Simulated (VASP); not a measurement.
# SnO in VASP: notebook, part 2 of 2

VASP 6.6.1. Earlier steps stand in the parts before.

## Step 4: Single point, PBE+D3(BJ) (layers slid over each other)

INCAR

```
PREC     = Accurate       # precision mode
ENCUT    = 520            # plane-wave cutoff, eV
EDIFF    = 1E-6           # SCF threshold, eV
ISMEAR   = 0              # smearing method
SIGMA    = 0.05           # smearing width, eV
LREAL    = False          # projectors in reciprocal space
LASPH    = True           # aspherical terms in the spheres
NELM     = 120            # most SCF steps
ALGO     = Normal         # electronic algorithm
ISIF     = 2              # what is computed and relaxed
LWAVE    = False          # write WAVECAR
LCHARG   = False          # write CHGCAR
LDIPOL   = True         
IDIPOL   = 3            
DIPOL    = 0.5 0.5 0.394
GGA      = PE             # functional
IVDW     = 12             # dispersion correction
NBANDS   = 50             # bands
GGA_COMPAT= False        
NELMDL   = -8
```

KPOINTS

```
regular mesh
0
Gamma
  7 7 1
```

POSCAR

```
SnO
1.0
    3.8201526160      0.0002954389      0.0000000000
   -0.0003145156      3.8201526145      0.0000000000
    0.0000000000      0.0000000000     22.2260756252
Sn O
4 4
Direct
    0.9999453016      0.9999453016      0.2024648920
    0.4999453016      0.4999453016      0.3087831576
    0.6249453016      0.6249453016      0.4784037449
    0.1249453016      0.1249453016      0.5847220105
    0.9999461184      0.4999461184      0.2556240248
    0.4999461184      0.9999461184      0.2556240248
    0.6249461184      0.1249461184      0.5315628777
    0.1249461184      0.6249461184      0.5315628777
```

Potentials or basis: VASP PAW PBE potentials, release 64 (Sn_d, O).

Command:

```console
cat potpaw_PBE.64/Sn_d/POTCAR potpaw_PBE.64/O/POTCAR > POTCAR
mpirun -np 1 vasp_std > vasp.out
```

OUTCAR:

```text
PREC = Accurate
   ENCUT = 520
   EDIFF = 1E-6
   ISMEAR = 0
   LREAL = False
   LASPH = True
   NELM = 120
   ISIF = 2
   GGA = PE
   IVDW = 12
   NELMDL = -8
 IVDW          = 12

 ion  position               nearest neighbor table
   1  1.000  1.000  0.202-   6 2.25   5 2.25   6 2.25   5 2.25   2 3.59   2 3.59   2 3.59   2 3.59

   2  0.500  0.500  0.309-   5 2.25   6 2.25   5 2.25   6 2.25   1 3.59   1 3.59   1 3.59   1 3.59

   3  0.625  0.625  0.478-   8 2.25   7 2.25   8 2.25   7 2.25   4 3.59   4 3.59   4 3.59   4 3.59

   4  0.125  0.125  0.585-   7 2.25   8 2.25   7 2.25   8 2.25   3 3.59   3 3.59   3 3.59   3 3.59

   5  1.000  0.500  0.256-   2 2.25   1 2.25   2 2.25   1 2.25
   6  0.500  1.000  0.256-   1 2.25   2 2.25   1 2.25   2 2.25
   7  0.625  0.125  0.532-   4 2.25   3 2.25   4 2.25   3 2.25
   8  0.125  0.625  0.532-   3 2.25   4 2.25   3 2.25   4 2.25

  LATTYP: Found a simple tetragonal cell.
 ALAT       =     3.8201526274
 C/A-ratio  =     5.8181119429

  Lattice vectors:

 A1 = (   3.8201526160,   0.0002954389,   0.0000000000)
 A2 = (  -0.0003145156,   3.8201526145,   0.0000000000)
 A3 = (   0.0000000000,   0.0000000000,  22.2260756252)

Analysis of symmetry for initial positions (statically):
=====================================================================
 Subroutine PRICEL returns:
 Original cell was already a primitive cell.

 Routine SETGRP: Setting up the symmetry group for a
 simple tetragonal supercell.

 Subroutine GETGRP returns: Found  4 space group operations
 (whereof  2 operations were pure point group operations)
 out of a pool of 16 trial point group operations.

The static configuration has the point symmetry C_1h.
 The point group associated with its full space group is C_2h.

Analysis of symmetry for dynamics (positions and initial velocities):
=====================================================================
 Subroutine PRICEL returns:
 Original cell was already a primitive cell.

 Routine SETGRP: Setting up the symmetry group for a
 simple tetragonal supercell.

[... 140 lines left out ...]
 Gauss-broadening in eV      SIGMA  =   0.05
  energy-cutoff  :      520.00
  volume of cell :      324.36
 maximum number of plane-waves:      8769
   NGX = 15   NGY = 15   NGZ = 83

 dipolmoment           0.000000      0.000000      0.000046 electrons x Angstroem

 number of electron      79.9999971 magnetization

 dipolmoment           0.000000      0.000000     -0.000001 electrons x Angstroem

 Free energy of the ion-electron system (eV)
  ---------------------------------------------------
  ext. energy  EPLUGINS =         0.00000000
  ---------------------------------------------------
  free energy    TOTEN  =       -45.04014137 eV

  energy without entropy =      -45.04014137  energy(sigma->0) =      -45.04014137

 E-fermi :   0.2656     XC(G=0):  -5.2586

 val. band max:       -0.0170592482   @ k =  -0.1429   0.1429   0.0000
 cond. band min:       2.0565121070   @ k =   0.4286   0.0000   0.0000
 fundamental gap:      2.0735713552
 Fermi energy:         0.2656032341

 k-point     1 :       0.0000    0.0000    0.0000
  band No.  band energies     occupation
      1     -21.0351      2.00000
      2     -21.0349      2.00000
      3     -20.6749      2.00000
      4     -20.6747      2.00000
      5     -20.6403      2.00000
      6     -20.6400      2.00000
[... 837 lines left out ...]
     49       5.7930      0.00000
     50       6.2440      0.00000

------------------------ aborting loop because EDIFF is reached ----------------------------------------

 vacuum level on the upper side and lower side of the slab       (xc-potential included)        -0.151        -0.151

 Edisp (eV)   -1.27574

 E8    (eV) :    -0.5639

  FORCE on cell =-STRESS in cart. coord.  units (eV):
  Direction    XX          YY          ZZ          XY          YZ          ZX
  --------------------------------------------------------------------------------------
  -------------------------------------------------------------------------------------
  Total       0.46186     0.46187     1.20894     0.04426     0.49236     0.49228
  in kB       2.28137     2.28144     5.97161     0.21864     2.43203     2.43164
  external pressure =        3.51 kB  Pullay stress =        0.00 kB

 VOLUME and BASIS-vectors are now :
 -----------------------------------------------------------------------------
  energy-cutoff  :      520.00
  volume of cell :      324.36
      direct lattice vectors                 reciprocal lattice vectors
     3.820152616  0.000295439  0.000000000     0.261769645  0.000021552  0.000000000
    -0.000314516  3.820152614  0.000000000    -0.000020244  0.261769645  0.000000000
     0.000000000  0.000000000 22.226075625     0.000000000  0.000000000  0.044992198

 POSITION                                       TOTAL-FORCE (eV/Angst)
 -----------------------------------------------------------------------------------
      3.81963      3.82024      4.50000        -0.009339     -0.009340     -0.079389
      1.90971      1.91002      6.86304        -0.063162     -0.063172     -0.156154
      2.38719      2.38757     10.63304         0.063162      0.063172      0.156154
      0.47727      0.47735     12.99608         0.009339      0.009340      0.079389
      3.81979      1.91017      5.68152        -0.047277      0.018816     -0.008287
      1.90956      3.82009      5.68152         0.018824     -0.047274     -0.008287
      2.38735      0.47750     11.81456        -0.018824      0.047274      0.008287
      0.47712      2.38743     11.81456         0.047277     -0.018816      0.008287
 -----------------------------------------------------------------------------------
    total drift:                               -0.013974     -0.013977     -0.000106

  FREE ENERGIE OF THE ION-ELECTRON SYSTEM (eV)
  ---------------------------------------------------
  free  energy   TOTEN  =       -46.3158843717 eV

  energy  without entropy=      -46.3158843717  energy(sigma->0) =      -46.31588437

 vacuum level on the upper side and lower side of the slab         4.826         4.827
```

stdout:

```text
POSCAR found type information on POSCAR SnO
 POSCAR found :  2 types and       8 ions
 scaLAPACK will be used
 LDA part: xc-table for (Slater+PW92), standard interpolation
 POSCAR, INCAR and KPOINTS ok, starting setup
 FFT: planning ... GRIDC
 FFT: planning ... GRID_SOFT
 FFT: planning ... GRID
 WAVECAR not read
 entering main loop
```

It took 9.1 min on 1 thread of Oxide Virtual Turin-like, shared host; peak memory 0.41 GiB.

Results:

```
Free energy                : -46.3159 eV
Largest force              : 0.180 eV/Å
Band gap on the k mesh     : 2.07 eV (least direct gap 2.33 eV)
Dispersion energy per atom : -0.159 eV
```

Forces in eV/Å, atoms in the order of the input:
```
Sn  -0.009 -0.009 -0.079
Sn  -0.063 -0.063 -0.156
Sn   0.063  0.063  0.156
Sn   0.009  0.009  0.079
O   -0.047  0.019 -0.008
O    0.019 -0.047 -0.008
O   -0.019  0.047  0.008
O    0.047 -0.019  0.008
```

Levels at points of the mesh, in eV from the valence-band top:
```
           k point  band 37  band 38  band 39  band 40  band 41  band 42  band 43  band 44
(0.00, 0.00, 0.00)    -2.11    -2.11    -0.91    -0.06     2.38     2.70     2.70     3.95
```

Caveat: the cell differs from its parent crystal (layers slid over each other); spin-orbit coupling is left out, which moves the levels of the heavy elements.

## Step 5: Overview

```tsv
cell	smearing	gap on the mesh (eV)	largest force (eV/Å)
as given, atomic positions A	gaussian 0.05 eV	2.58	0.17
as given, atomic positions B	tetrahedron	2.07	0.18
as given, atomic positions B	gaussian 0.05 eV	2.07	0.18
```

Alike in all rows: task single point; level PBE+D3(BJ); potentials or basis VASP PAW PBE potentials, release 64 (Sn_d, O); no spin polarisation; k mesh 7 × 7 × 1; cutoff (eV) 520.

Caveats: spin-orbit coupling is left out, which moves the levels of the heavy elements.

Total energies depend on the potentials used, so only differences within one code and one set of settings carry meaning.
